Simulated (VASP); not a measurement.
Write the native input for VASP 6.6.1 that does the following.

```
Task                   : single point
Functional             : LDA
Potentials or basis    : VASP PAW LDA potentials, release 64 (Sr_sv, O)
Cutoff                 : 600 eV
k mesh                 : 8 × 8 × 8
Occupations            : gaussian, width 0.02 eV
Spin                   : no spin polarisation
Dipole correction      : no
Further INCAR settings : ALGO = Normal; EDIFF = 1e-06; NBANDS = 15
```

The structure of SrO lies in POSCAR:

```
SrO
1.0
    0.0000000000      2.5323402340      2.5323402340
    2.5323402340      0.0000000000      2.5323402340
    2.5323402340      2.5323402340      0.0000000000
Sr O
1 1
Direct
    0.0000000000      0.0000000000      0.0000000000
    0.5000000000      0.5000000000      0.5000000000
```

These files were run (other wordings do the same):

INCAR

```
SYSTEM = SrO
PREC = Accurate ; ENCUT = 600
EDIFF = 1E-6 ; ISMEAR = 0
SIGMA = 0.02 ; LREAL = .FALSE.
LASPH = .TRUE. ; NELM = 120
ALGO = Normal ; ISIF = 2
LWAVE = .FALSE. ; LCHARG = .FALSE.
NBANDS = 15 ; GGA_COMPAT = .FALSE.
```

KPOINTS

```
Automatic mesh
0
G
  8 8 8
  0 0 0
```

Potentials or basis: VASP PAW LDA potentials, release 64 (Sr_sv, O).

Command:

```bash
$ cat potpaw_LDA.64/Sr_sv/POTCAR potpaw_LDA.64/O/POTCAR > POTCAR
$ mpirun -np 1 vasp_std > vasp.out
```

It gave:

The pressure is 0.7 GPa and the band gap on the k mesh is 3.06 eV (least direct gap 3.11 eV).

Wall time 35 s on 1 thread of Intel Xeon 8259CL, with other jobs on the host, peak memory 0.16 GiB.
